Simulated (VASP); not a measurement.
# Ag in VASP: a series of runs

The runs below take Ag through relaxation of cell and atoms, with PBE.

Program: VASP 6.6.1. These are calculated values, not measurements. Logs are shortened: lines on timing, memory, paths and dates and some standing lists are left out, and cuts for length are marked.

## 1. The cell of the first run

The cell holds a disordered packing, 9 atoms: a = 5.698 Å, b = 5.322 Å, c = 5.826 Å, α = 98.87°, β = 83.26°, γ = 91.75°.

## 2. Relaxation of cell and atoms, PBE

File INCAR:

```
SYSTEM = Ag
ALGO = Normal ; EDIFF = 1E-6
EDIFFG = -0.04 ; ENCUT = 600
GGA = PE ; IBRION = 2
ISIF = 3 ; ISMEAR = 0
ISYM = 0 ; LASPH = .TRUE.
LCHARG = .FALSE. ; LREAL = .FALSE.
LWAVE = .FALSE. ; NELM = 100
NSW = 90 ; PREC = Accurate
SIGMA = 0.1
```

File KPOINTS:

```
Automatic mesh
0
Gamma
  2 3 2
  0.5 0 0.5
```

File POSCAR:

```
Ag
1.0
    5.6871830000     -0.0711880000      0.3365380000
   -0.0711880000      5.3038570000     -0.4284180000
    0.3365380000     -0.4284180000      5.8009450000
Ag
9
Direct
    0.5731102579      0.5958133166      0.9452737780
    0.2537200402      0.7256236006      0.3547927563
    0.9897738496      0.3766436928      0.0580511661
    0.6666883940      0.4909164993      0.4600274934
    0.4138661917      0.1543297620      0.1401750078
    0.1663602606      0.2848827296      0.5843020544
    0.1490301938      0.8090983978      0.8422613524
    0.7325235766      0.0387725680      0.7384375034
    0.8287513257      0.9341787939      0.2527824036
```

Potentials or basis: VASP PAW PBE potentials, release 64 (Ag).

Run with:

```bash
cat potpaw_PBE.64/Ag/POTCAR > POTCAR
mpirun -np 1 vasp_std > vasp.out
```

OUTCAR:

```text
SYSTEM = Ag
   EDIFF = 1E-6
   EDIFFG = -0.04
   ENCUT = 600
   GGA = PE
   IBRION = 2
   ISIF = 3
   ISMEAR = 0
   ISYM = 0
   LASPH = .TRUE.
   LREAL = .FALSE.
   NELM = 100
   NSW = 90
   PREC = Accurate

 ion  position               nearest neighbor table
   1  0.573  0.596  0.945-   4 2.79   2 2.83   9 2.83   5 2.84   3 2.86   7 2.86   8 2.88   5 3.14
                             8 3.14   4 3.24   7 3.45   3 3.51   6 3.52
   2  0.254  0.726  0.355-   7 2.80   1 2.83   5 2.84   3 2.85   9 2.86   4 2.87   6 2.88   6 3.10
                             7 3.21   5 3.22   9 3.44   4 3.55
   3  0.990  0.377  0.058-   6 2.80   4 2.80   5 2.84   9 2.85   2 2.85   7 2.86   1 2.86   8 2.88
                             9 3.13   7 3.20   6 3.45   5 3.46   1 3.51
   4  0.667  0.491  0.460-   1 2.79   3 2.80   5 2.86   2 2.87   9 2.89   6 3.07   8 3.14   9 3.14
                             8 3.16   1 3.24   6 3.28   2 3.55
   5  0.414  0.154  0.140-   8 2.79   6 2.80   1 2.84   2 2.84   3 2.84   7 2.85   9 2.86   4 2.86
                             1 3.14   2 3.22   3 3.46   9 3.52
   6  0.166  0.285  0.584-   5 2.80   3 2.80   8 2.88   2 2.88   7 2.96   4 3.07   2 3.10   7 3.13
                             9 3.23   4 3.28   3 3.45   1 3.52
   7  0.149  0.809  0.842-   2 2.80   9 2.84   5 2.85   3 2.86   1 2.86   8 2.87   6 2.96   6 3.13
                             3 3.20   2 3.21   1 3.45   8 3.52
   8  0.733  0.039  0.738-   5 2.79   9 2.79   7 2.87   6 2.88   3 2.88   1 2.88   1 3.14   4 3.14
                             4 3.16   9 3.24   7 3.52
   9  0.829  0.934  0.253-   8 2.79   1 2.83   7 2.84   3 2.85   2 2.86   5 2.86   4 2.89   3 3.13
                             4 3.14   6 3.23   8 3.24   2 3.44   5 3.52

IMPORTANT INFORMATION: All symmetrisations will be switched off!
NOSYMM: (Re-)initialisation of all symmetry stuff for point group C_1.

----------------------------------------------------------------------------------------

                                     Primitive cell

  volume of cell :     173.3263

  direct lattice vectors                    reciprocal lattice vectors
     5.687183000 -0.071188000  0.336538000     0.176452369  0.001550709 -0.010122243
    -0.071188000  5.303857000 -0.428418000     0.001550709  0.189687157  0.013919029
     0.336538000 -0.428418000  5.800945000    -0.010122243  0.013919029  0.174000905

  length of vectors
     5.697576330  5.321607726  5.826470862     0.176749266  0.190203474  0.174849976

  position of ions in fractional coordinates (direct lattice)
     0.573110258  0.595813317  0.945273778
     0.253720040  0.725623601  0.354792756
     0.989773850  0.376643693  0.058051166
     0.666688394  0.490916499  0.460027493
     0.413866192  0.154329762  0.140175008
     0.166360261  0.284882730  0.584302054
     0.149030194  0.809098398  0.842261352
     0.732523577  0.038772568  0.738437503
     0.828751326  0.934178794  0.252782404

  ion indices of the primitive-cell ions
   primitive index   ion index
                 1           1
                 2           2
                 3           3
                 4           4
                 5           5
                 6           6
                 7           7
                 8           8
                 9           9

----------------------------------------------------------------------------------------

 KPOINTS: Automatic mesh

Automatic generation of k-mesh.
 Grid dimensions read from file:
 generate k-points for:    2    3    2

 Generating k-lattice:

  Cartesian coordinates                     Fractional coordinates (reciprocal lattice)
     0.088226184  0.000775355 -0.005061122     0.500000000  0.000000000  0.000000000
     0.000516903  0.063229052  0.004639676     0.000000000  0.333333333  0.000000000
    -0.005061122  0.006959514  0.087000453     0.000000000  0.000000000  0.500000000

  Length of vectors
     0.088374633  0.063401158  0.087424988

  Shift w.r.t. Gamma in fractional coordinates (k-lattice)
     0.500000000  0.000000000  0.500000000

 Subroutine IBZKPT returns following result:
 ===========================================

 Found      6 irreducible k-points:

 Following reciprocal coordinates:
            Coordinates               Weight
  0.250000 -0.000000  0.250000      2.000000
 -0.250000  0.000000  0.250000      2.000000
  0.250000  0.333333  0.250000      2.000000
 -0.250000  0.333333  0.250000      2.000000
  0.250000 -0.333333  0.250000      2.000000
 -0.250000 -0.333333  0.250000      2.000000
   k-points           NKPTS =      6   k-points in BZ     NKDIM =      6   number of bands    NBANDS=     59
   number of dos      NEDOS =    301   number of ions     NIONS =      9
   total plane-waves  NPLWV = 110592
   dimension x,y,z NGX =    48 NGY =   48 NGZ =   48
   dimension x,y,z NGXF=    96 NGYF=   96 NGZF=   96
   ions per type =               9
   NGX,Y,Z   is equivalent  to a cutoff of  14.01, 15.00, 13.70 a.u.
   NGXF,Y,Z  is equivalent  to a cutoff of  28.01, 29.99, 27.39 a.u.
 SYSTEM =  Ag
   PREC   = accura    normal or accurate (medium, high low for compatibility)
   ISTART =      0    job   : 0-new  1-cont  2-samecut
   ICHARG =      2    charge: 1-file 2-atom 10-const
   ISPIN  =      1    spin polarized calculation?
   LNONCOLLINEAR =      F non collinear calculations
   LSORBIT =      F    spin-orbit coupling
   LASPH  =      T    aspherical Exc in radial PAW
   ENCUT  =  600.0 eV  44.10 Ry    6.64 a.u.  11.38 10.63 11.64*2*pi/ulx,y,z
   NELM   =    100;   NELMIN=  2; NELMDL= -5     # of ELM steps
   EDIFF  = 0.1E-05   stopping-criterion for ELM
   LREAL  =      F    real-space projection
   EDIFFG = -.4E-01   stopping-criterion for IOM
   NSW    =     90    number of steps for IOM
   IBRION =      2    ionic relax: 0-MD 1-quasi-New 2-CG
   NFREE  =      1    steps in history (QN), initial steepest desc. (CG)
   ISIF   =      3    stress and relaxation
   ISYM   =      0    0-nonsym 1-usesym 2-fastsym
   POTIM  = 0.5000    time-step for ionic-motion
   TEBEG  =    0.0;   TEEND  =   0.0 temperature during run
   PSTRESS=    0.0 pullay stress
   NELECT =      99.0000    total number of electrons
   NUPDOWN=      -1.0000    fix difference up-down
   EMIN   =  10.00;   EMAX   =-10.00  energy-range for DOS
   EFERMI =   0.00;   METHOD = LEGACY
   ISMEAR =     0;   SIGMA  =   0.10  broadening in eV -4-tet -1-fermi 0-gaus
   EFERMI_NEDOS =   21; number of points for ismear=-14 and -15
   IALGO  =     38    algorithm
   IMIX   =      4    mixing-type and parameters
     AMIX     =   0.40;   BMIX     =  1.00
     AMIX_MAG =   1.60;   BMIX_MAG =  1.00
  volume/ion in A,a.u.               =      19.26       129.96
  Fermi-wavevector in a.u.,A,eV,Ry     =   1.358308  2.566831 25.102772  1.845002
  Thomas-Fermi vector in A             =   2.485153
   LORBIT       =      0    0 simple, 1 ext, 2 COOP (PROOUT), +10 PAW based schemes
   GGA     = PE    functional components
   LHFCALC =     F    Hartree Fock is set to
   AEXX    =    0.0000 exact exchange contribution
   IVDW    =     0    specifies the selected vdW correction
   LEPSILON=     F    determine dielectric tensor
   LRPA    =     F    only Hartree local field effects (RPA)
 conjugate gradient relaxation of ions
 non-spin polarized calculation
 Gauss-broadening in eV      SIGMA  =   0.10
  energy-cutoff  :      600.00
  volume of cell :      173.33
 maximum number of plane-waves:      5794
 NGX is ok and might be reduce to    48

--------------------------------------- Ionic step        1  -------------------------------------------

 number of electron      99.0000004 magnetization

 Free energy of the ion-electron system (eV)
  ---------------------------------------------------
  ext. energy  EPLUGINS =         0.00000000
  ---------------------------------------------------
  free energy    TOTEN  =       -23.88678925 eV

  energy without entropy =      -23.88676969  energy(sigma->0) =      -23.88677947

------------------------ aborting loop because EDIFF is reached ----------------------------------------

  FORCE on cell =-STRESS in cart. coord.  units (eV):
  Direction    XX          YY          ZZ          XY          YZ          ZX
  --------------------------------------------------------------------------------------
  -------------------------------------------------------------------------------------
  Total       -2.3825900     -5.6411614      1.4430780     -1.6444323     -1.9971580     -0.0529830
  in kB      -22.0239575    -52.1452287     13.3393864    -15.2006462    -18.4611385     -0.4897591
  external PRESSURE =     -20.2765999 kB  Pullay stress =       0.0000000 kB
[... 110 lines left out ...]
  FREE ENERGIE OF THE ION-ELECTRON SYSTEM (eV)
  ---------------------------------------------------
  free  energy   TOTEN  =       -24.1365950901 eV

  energy  without entropy=      -24.1365950867  energy(sigma->0) =      -24.13659509

[... ionic steps 4 to 23 ...]

--------------------------------------- Ionic step       24  -------------------------------------------

 number of electron      99.0000003 magnetization

------------------------ aborting loop because EDIFF is reached ----------------------------------------

  FORCE on cell =-STRESS in cart. coord.  units (eV):
  Direction    XX          YY          ZZ          XY          YZ          ZX
  --------------------------------------------------------------------------------------
  -------------------------------------------------------------------------------------
  Total        0.0375459      0.1556891      0.3328241      0.0265693     -0.0786930     -0.1595948
  in kB        0.3724731      1.5445091      3.3017716      0.2635799     -0.7806717     -1.5832551
  external PRESSURE =       1.7395846 kB  Pullay stress =       0.0000000 kB
[... 71 lines left out ...]
  energy  without entropy=      -24.7532656252  energy(sigma->0) =      -24.75326563

--------------------------------------- Ionic step       26  -------------------------------------------

 number of electron      99.0000004 magnetization

 Free energy of the ion-electron system (eV)
  ---------------------------------------------------
  ext. energy  EPLUGINS =         0.00000000
  ---------------------------------------------------
  free energy    TOTEN  =       -24.75455749 eV

  energy without entropy =      -24.75455743  energy(sigma->0) =      -24.75455746

 E-fermi :   7.8577     XC(G=0): -11.8903

 val. band max:        7.4999021897   @ k =  -0.2500   0.3333   0.2500
 cond. band min:       8.2154978434   @ k =   0.2500  -0.3333   0.2500
 fundamental gap:      0.7155956537
 Fermi energy:         7.8576937289

 k-point     1 :       0.2500   -0.0000    0.2500
  band No.  band energies     occupation
      1       0.8982      2.00000
      2       1.8978      2.00000
      3       1.9726      2.00000
      4       1.9732      2.00000
      5       2.1023      2.00000
      6       2.1574      2.00000
[... 397 lines left out ...]
  FREE ENERGIE OF THE ION-ELECTRON SYSTEM (eV)
  ---------------------------------------------------
  free  energy   TOTEN  =       -24.7545574867 eV

  energy  without entropy=      -24.7545574349  energy(sigma->0) =      -24.75455746

 reached required accuracy - stopping structural energy minimisation
```

Wall time 9 min (1 thread of Intel Xeon 6975P-C (Granite Rapids), shared host); peak memory 0.35 GiB.

Results:

```
Free energy                           : -24.7546 eV
Relaxed volume                        : 17.97 Å³/atom
Relaxed cell                          : a = 5.338 Å, b = 5.062 Å, c = 6.282 Å, α = 104.74°, β = 82.85°, γ = 98.30°
Space group after relaxing (to 0.1 Å) : C2/m (No. 12)
Energy gained by relaxing             : 96.4 meV/atom
Ionic steps                           : 26
Pressure after relaxing               : 0.0 GPa
Largest force after relaxing          : 0.024 eV/Å
Band gap on the k mesh                : zero (an odd number of electrons rules out a gap without spin polarisation)
```

Forces on the atoms (eV/Å):
```
Ag   0.015  0.012 -0.012
Ag  -0.002 -0.007  0.006
Ag  -0.015  0.007 -0.006
Ag   0.013 -0.016  0.006
Ag  -0.015 -0.004  0.016
Ag   0.006 -0.015 -0.010
Ag  -0.017  0.018  0.003
Ag   0.001  0.010 -0.001
Ag   0.013 -0.005 -0.001
```

Stress tensor (GPa, compression positive):
```
-0.01 -0.01  0.02
-0.01  0.02  0.08
 0.02  0.08 -0.03
```

The path:
| step | energy change (eV) | largest force (eV/Å) | pressure (GPa) | volume (Å³) |
| --- | --- | --- | --- | --- |
| 1 | 0.0000 | 0.2087 | -2.03 | 173.33 |
| 2 | -0.2135 | 0.3486 | 0.50 | 167.19 |
| 3 | -0.2498 | 0.4514 | 2.32 | 163.76 |
| 4 | -0.3807 | 0.3709 | 0.21 | 167.00 |
| 5 | -0.3998 | 0.3218 | -0.83 | 168.92 |
| 6 | -0.4630 | 0.3003 | -0.42 | 167.50 |
| 7 | -0.4985 | 0.2958 | 0.25 | 165.60 |
| 8 | -0.5438 | 0.3052 | -0.36 | 166.03 |
| 9 | -0.5618 | 0.3575 | -0.99 | 166.49 |
| 10 | -0.5895 | 0.3649 | -0.44 | 165.04 |
| 11 | -0.6243 | 0.3679 | 1.40 | 160.96 |
| 12 | -0.6565 | 0.3391 | 1.19 | 161.11 |
| 13 | -0.7268 | 0.3970 | 0.65 | 161.54 |
| 14 | -0.7298 | 0.5685 | 0.19 | 162.29 |
| 15 | -0.7538 | 0.4675 | 0.32 | 161.92 |
| 16 | -0.7835 | 0.3850 | -0.13 | 162.63 |
| 17 | -0.8149 | 0.2155 | -1.15 | 164.54 |
| 18 | -0.8354 | 0.1712 | -0.11 | 162.47 |
| 19 | -0.8389 | 0.1528 | 0.55 | 161.25 |
| 20 | -0.8544 | 0.1269 | 0.31 | 161.40 |
| 21 | -0.8599 | 0.1102 | 0.09 | 161.56 |
| 22 | -0.8634 | 0.0835 | -0.08 | 161.88 |
| 23 | -0.8647 | 0.0545 | -0.25 | 162.26 |
| 24 | -0.8665 | 0.0486 | 0.17 | 161.50 |
| 25 | -0.8665 | 0.0484 | 0.20 | 161.47 |
| 26 | -0.8678 | 0.0244 | -0.01 | 161.77 |

Final structure:
```
Ag
1.0
     5.31262   -0.37527    0.35968
    -0.33315    5.00082   -0.71132
     0.31343   -0.71006    6.23419
Ag
9
Direct
  0.53018 0.60019 0.93101
  0.30763 0.71314 0.37497
  0.97615 0.37843 0.04223
  0.75133 0.49086 0.48618
  0.42037 0.15687 0.15254
  0.19621 0.26829 0.59730
  0.08711 0.82255 0.81956
  0.64199 0.04526 0.70849
  0.86285 0.93467 0.26383
```

Caveat: the k points lie up to 0.60 Å⁻¹ apart in the final cell, too coarse for converged energies and pressures of a metal.

## 3. Relaxation of cell and atoms, PBE

File INCAR:

```
PREC = Accurate
ENCUT = 600
EDIFF = 1E-7
ISMEAR = 0
SIGMA = 0.1
LREAL = False
LASPH = True
NELM = 100
ALGO = Normal
ISIF = 3
LWAVE = False
LCHARG = False
GGA = PE
IBRION = 2
NSW = 90
EDIFFG = -0.04
ISYM = 0
```

File KPOINTS:

```
Automatic mesh
0
Gamma
  3 3 2
  0 0 0.5
```

File POSCAR:

```
Ag
1.0
    5.5487070000      0.0771400000      0.1822750000
    0.0771400000      5.1787750000      0.1714240000
    0.1822750000      0.1714240000      6.0445290000
Ag
9
Direct
    0.8704977560      0.8339627488      0.7006882938
    0.5432239576      0.5293108275      0.9827578652
    0.2165788359      0.2281475495      0.2805367664
    0.4492513750      0.1391843365      0.6893074792
    0.9993782764      0.3163358048      0.8608751241
    0.7684834488      0.4479182561      0.3991453206
    0.3193081063      0.6582086945      0.5326692864
    0.1015277663      0.7473402011      0.1138174818
    0.6626911016      0.0141915760      0.1458861108
```

Potentials or basis: VASP PAW PBE potentials, release 64 (Ag).

Run with:

```bash
cat potpaw_PBE.64/Ag/POTCAR > POTCAR
mpirun -np 1 vasp_std > vasp.out
```

Wall time 23 min (1 thread of Intel Xeon 6975P-C (Granite Rapids), shared host); peak memory 0.34 GiB.

Results (log left out):

```yaml
Free_energy: -24.5442 eV
Relaxed_volume: 17.86 Å³/atom
Relaxed_cell: a = 5.225 Å, b = 5.112 Å, c = 6.242 Å, α = 76.88°, β = 93.78°, γ = 97.88°
Space_group_after_relaxing_to_0.1_Å: Immm (No. 71)
Energy_gained_by_relaxing: 138.8 meV/atom
Ionic_steps: 47
Pressure_after_relaxing: 0.0 GPa
Largest_force_after_relaxing: 0.031 eV/Å
Band_gap_on_the_k_mesh: zero (an odd number of electrons rules out a gap without spin polarisation)
```

Forces in eV/Å, atoms in the order of the input:
```
Ag  -0.006  0.001 -0.003
Ag   0.001 -0.003  0.002
Ag   0.018  0.004 -0.018
Ag   0.013  0.000  0.000
Ag   0.007  0.005 -0.005
Ag   0.004  0.000  0.002
Ag  -0.012 -0.003  0.009
Ag  -0.025  0.000  0.018
Ag   0.001 -0.003 -0.003
```

Stress tensor (GPa, compression positive):
```
 0.00 -0.03 -0.07
-0.03 -0.01  0.00
-0.07  0.00  0.03
```

Step by step:
| step | energy change (eV) | largest force (eV/Å) | pressure (GPa) | volume (Å³) |
| --- | --- | --- | --- | --- |
| 1 | 0.0000 | 0.3747 | -1.55 | 173.33 |
| 3 | -0.3449 | 0.9391 | 3.37 | 161.13 |
| 5 | -0.5234 | 0.9810 | 1.99 | 162.10 |
| 7 | -0.7339 | 0.4245 | -3.54 | 171.47 |
| 9 | -0.8813 | 0.2870 | -1.67 | 166.62 |
| 11 | -0.9510 | 0.2640 | 0.84 | 161.34 |
| 13 | -0.9800 | 0.2079 | -0.49 | 163.41 |
| 15 | -1.0084 | 0.1561 | 0.17 | 162.00 |
| 17 | -1.0147 | 0.1227 | -0.04 | 162.37 |
| 19 | -1.0224 | 0.0693 | 0.11 | 162.09 |
| 21 | -1.0187 | 0.2173 | 2.15 | 158.87 |
| 23 | -1.0286 | 0.1166 | 0.96 | 160.66 |
| 25 | -1.0421 | 0.1602 | 1.13 | 160.46 |
| 27 | -1.0588 | 0.2745 | 1.23 | 160.53 |
| 29 | -1.0783 | 0.3173 | 0.51 | 161.90 |
| 31 | -1.1160 | 0.1864 | -1.59 | 165.39 |
| 33 | -1.1599 | 0.1526 | -0.65 | 163.20 |
| 35 | -1.1676 | 0.1918 | -0.03 | 161.95 |
| 37 | -1.2161 | 0.1400 | 0.73 | 160.07 |
| 39 | -1.2345 | 0.0577 | -0.96 | 162.62 |
| 41 | -1.2445 | 0.0813 | -0.67 | 161.97 |
| 43 | -1.2480 | 0.0697 | -0.11 | 160.96 |
| 45 | -1.2481 | 0.0622 | 0.11 | 160.57 |
| 47 | -1.2490 | 0.0305 | 0.01 | 160.75 |

Final structure:
```yaml
crystal:
  lattice:
    - [5.21194, -0.34574, -0.14526]
    - [-0.34919, 5.06069, 0.63555]
    - [-0.19694, 0.63869, 6.20571]
  atoms:
    - { symbol: Ag, position: [0.88132, 0.87911, 0.63433] }
    - { symbol: Ag, position: [0.54792, 0.54601, 0.96736] }
    - { symbol: Ag, position: [0.21339, 0.21236, 0.30118] }
    - { symbol: Ag, position: [0.43634, 0.10189, 0.74489] }
    - { symbol: Ag, position: [0.99188, 0.32357, 0.85627] }
    - { symbol: Ag, position: [0.76990, 0.43524, 0.41150] }
    - { symbol: Ag, position: [0.32621, 0.65739, 0.52263] }
    - { symbol: Ag, position: [0.10484, 0.76832, 0.07794] }
    - { symbol: Ag, position: [0.65914, 0.99071, 0.18958] }
```

Levels at points of the mesh, in eV from the Fermi level:
```tsv
k point	band 45	band 46	band 47	band 48	band 49	band 50	band 51	band 52	band 53	band 54
(0.00, 0.00, 0.25)	-3.30	-3.27	-3.23	-0.36	0.47	0.60	1.06	1.68	1.71	3.00
```

Caveat: the k points lie up to 0.52 Å⁻¹ apart in the final cell, too coarse for converged energies and pressures of a metal.

The gap in the log of VASP goes by the Fermi energy; the results here count the filled bands.